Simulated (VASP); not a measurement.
Input of a VASP 6.6.1 run:

File POSCAR:

```
Mg24H49
1.0
    9.1236000000      0.0000000000      0.0000000000
    0.0000000000      9.1236000000      0.0000000000
    0.0000000000      0.0000000000      9.0615000000
H Mg
49 24
Direct
    0.1373546457     -0.0743866309      0.1670836317
    0.0783981711      0.8666052720      0.1671358303
    0.4037657458      0.0971805831      0.1669809288
    0.1509285620      0.1488372488      0.0032183710
    0.1508764341      0.1489082194      0.3308041579
    0.3476582931      0.8469228327      0.0068380635
    0.3476124734      0.8469636250      0.3270631022
    0.5991058729      0.9019193265      0.1669695185
    0.9073500396      0.0956817347      0.1669680918
    0.0949040126      0.9082485912      0.4938734036
    0.0949208972      0.9082122374      0.8400768532
    0.4031657847      0.0968796159      0.4986648479
    0.4031698916      0.0968711122      0.8352858326
    0.1559924014      0.6555779259      0.0068664440
    0.1559483392      0.6556436746      0.3270330820
    0.3504514314      0.3460083471      0.0001502898
    0.3504557877      0.3460122212      0.3338108344
    0.1012583613      0.4041080497      0.1669698219
    0.4200302534      0.5827961920      0.1669701100
    0.6591415031      0.1508757239     -0.0000869604
    0.6591359922      0.1508757416      0.3340440413
    0.8543123520      0.8520470053      0.0031834376
    0.8542877670      0.8520821749      0.3308118653
    0.5993499113      0.9028126953      0.4997467918
    0.5993684625      0.9028160254      0.8341897202
    0.8974296679      0.1055521014      0.5151556143
    0.8974491981      0.1055517065      0.8188547434
    0.1547996490      0.1525047303      0.6669874214
    0.3453455186      0.8507766091      0.6669594551
    0.6026890543      0.4004288074      0.1669774211
    0.9057372382      0.5991479299      0.1669857954
    0.1003011399      0.4037883796      0.4997269405
    0.1002920970      0.4037567203      0.8342196084
    0.4033811382      0.5996022332      0.4961733417
    0.4033934990      0.5995817836      0.8377634464
    0.6569703059      0.6526696144      0.0001678800
    0.6569801010      0.6526702142      0.3337777453
    0.8522594094      0.3438656290     -0.0000876263
    0.8522658118      0.3438641982      0.3340465979
    0.1522255864      0.6577379716      0.6669569431
    0.3494139353      0.3491638410      0.6669850330
    0.5983366827      0.4047789681      0.5032156243
    0.5983390829      0.4047739538      0.8307349528
    0.9061167659      0.5998330517      0.4986701695
    0.9061271494      0.5998327927      0.8352810459
    0.6495644757      0.1568033239      0.6669711464
    0.8506065994      0.8482093126      0.6669781934
    0.6538534948      0.6536608521      0.6669767680
    0.8462855543      0.3534363421      0.6669697303
    0.2534109834      0.2524306824      0.1669871788
    0.2812370411      0.7218258612      0.1669374710
   -0.0205993070      0.0236375603     -0.0166211469
   -0.0206322215      0.0236889063      0.3506141976
    0.5025767930      0.0006881534      0.0003752008
    0.5025520953      0.0006894028      0.3335582404
    0.2526979930      0.2508755905      0.5009400112
    0.2526994702      0.2508499228      0.8330244529
    0.2495641769      0.7534963041      0.4987683531
    0.2496102893      0.7534340880      0.8351237259
    0.0056293344     -0.0025700189      0.6670025085
    0.5013145624      0.0009730693      0.6669711462
    0.7503945838      0.2526876173      0.1669812241
    0.7506743430      0.7496506702      0.1669720230
    0.0023443957      0.5005242189      0.0003883683
    0.0023513695      0.5005537967      0.3335509860
    0.5088381266      0.4942107449     -0.0028838505
    0.5088511467      0.4942078825      0.3368356007
    0.7471568442      0.2558841054      0.5034706213
    0.7471562161      0.2558868884      0.8304767982
    0.7521793877      0.7503454725      0.5009372731
    0.7521881012      0.7503420383      0.8330068981
    0.0020645592      0.5017218076      0.6669739039
    0.4969974682      0.5060395759      0.6669744413
```

INCAR.step1

```
SYSTEM = Mg24H49
ALGO     = Normal         ! electronic algorithm
EDIFF    = 1E-5           ! SCF threshold, eV
ENCUT    = 520            ! plane-wave cutoff, eV
GGA      = PE             ! functional
GGA_COMPAT= .False.      
ISIF     = 2              ! what is computed and relaxed
ISMEAR   = 0              ! smearing method
ISYM     = 0            
LASPH    = .True.         ! aspherical terms in the spheres
LREAL    = Auto         
LWAVE    = .True.         ! write WAVECAR
NBANDS   = 90             ! bands
NELECT   = 96.0         
NELM     = 120            ! most SCF steps
PREC     = Accurate       ! precision mode
SIGMA    = 0.01           ! smearing width, eV
```

INCAR.step2

```
SYSTEM = Mg24H49
ALGO     = Normal         ! electronic algorithm
EDIFF    = 1E-6           ! SCF threshold, eV
ENCUT    = 520            ! plane-wave cutoff, eV
GGA      = PE             ! functional
GGA_COMPAT= .False.      
HFSCREEN = 0.2079         ! screening, 1/A
ISIF     = 2              ! what is computed and relaxed
ISMEAR   = 0              ! smearing method
ISTART   = 1            
ISYM     = 0            
LASPH    = .True.         ! aspherical terms in the spheres
LCHARG   = .True.         ! write CHGCAR
LELF     = .True.         ! ELF
LHFCALC  = .True.         ! exact exchange
LREAL    = Auto         
LVHAR    = .True.       
LWAVE    = .False.        ! write WAVECAR
NBANDS   = 90             ! bands
NELECT   = 96.0         
NELM     = 120            ! most SCF steps
PREC     = Accurate       ! precision mode
PRECFOCK = Fast         
SIGMA    = 0.01           ! smearing width, eV
```

The input KPOINTS:

```
k-points
0
Gamma
  1 1 1
  0 0 0
```

Potentials or basis: VASP PAW PBE potentials, release 64 (H, Mg).

The run is started by

```console
$ cat potpaw_PBE.64/H/POTCAR potpaw_PBE.64/Mg/POTCAR > POTCAR
$ cp INCAR.step1 INCAR
$ mpirun -np 1 vasp_gam > vasp.out
$ cp INCAR.step2 INCAR
$ mpirun -np 1 vasp_gam > vasp.out
```

Problem. What does it give for the largest force?

Solution. 0.023 eV/Å.

Forces in eV/Å, atoms in the order of the input:
```
H    0.014  0.007  0.000
H   -0.012 -0.019 -0.001
H   -0.001  0.000 -0.001
H   -0.005 -0.007 -0.001
H   -0.005 -0.007  0.000
H    0.000  0.003 -0.004
H    0.000  0.003  0.004
H    0.002 -0.002  0.000
H    0.004 -0.003  0.001
H    0.000  0.000  0.004
H    0.000  0.000 -0.003
H   -0.002  0.000  0.001
H   -0.002  0.000 -0.001
H   -0.001  0.002 -0.004
H   -0.001  0.001  0.004
H    0.001 -0.002  0.000
H    0.001 -0.002  0.000
H    0.003 -0.001  0.000
H   -0.001 -0.002  0.000
H    0.003 -0.004  0.002
H    0.003 -0.005 -0.002
H    0.006  0.006 -0.001
H    0.006  0.006  0.000
H    0.003 -0.002  0.000
H    0.003 -0.002  0.000
H   -0.008  0.007  0.003
H   -0.008  0.007 -0.002
H   -0.001 -0.004  0.000
H   -0.001  0.005  0.000
H    0.005 -0.004  0.000
H    0.002  0.003 -0.001
H    0.004 -0.002  0.000
H    0.004 -0.002 -0.001
H   -0.002  0.004  0.004
H   -0.002  0.004 -0.004
H    0.003  0.000 -0.001
H    0.003  0.000  0.001
H    0.004 -0.003  0.001
H    0.005 -0.003 -0.002
H   -0.004  0.002  0.000
H    0.003  0.003  0.000
H    0.001  0.000 -0.003
H    0.001  0.001  0.003
H    0.001  0.005  0.001
H    0.001  0.004 -0.001
H   -0.006  0.000  0.000
H    0.005  0.003  0.000
H   -0.002 -0.001  0.000
H    0.001  0.006  0.000
Mg   0.001  0.001  0.000
Mg   0.001 -0.002  0.001
Mg  -0.002  0.001 -0.008
Mg  -0.002  0.000  0.007
Mg  -0.003  0.000  0.000
Mg  -0.001  0.000  0.001
Mg   0.001  0.002  0.002
Mg   0.001  0.002 -0.003
Mg   0.001 -0.003  0.001
Mg   0.000 -0.001  0.000
Mg  -0.002  0.000 -0.001
Mg  -0.002  0.000  0.001
Mg  -0.005  0.004  0.000
Mg  -0.001 -0.002  0.000
Mg  -0.002 -0.001  0.000
Mg  -0.002 -0.002  0.001
Mg  -0.001 -0.001 -0.001
Mg  -0.002  0.000  0.001
Mg  -0.001  0.000  0.000
Mg  -0.001  0.000  0.000
Mg  -0.002 -0.002  0.002
Mg  -0.002 -0.002 -0.002
Mg  -0.002 -0.001  0.001
Mg  -0.002 -0.001  0.000
```

Caveat: the k points lie up to 0.69 Å⁻¹ apart; the cell carries a net charge on a neutralising background, which shifts energy and pressure; the PAW data sets were made with another functional, which shifts forces and pressure a little.

The HSE06 single point behind this (73 atoms in its input) needed 13 min on one MPI rank of Intel Xeon 8259CL. The host was shared with other jobs.
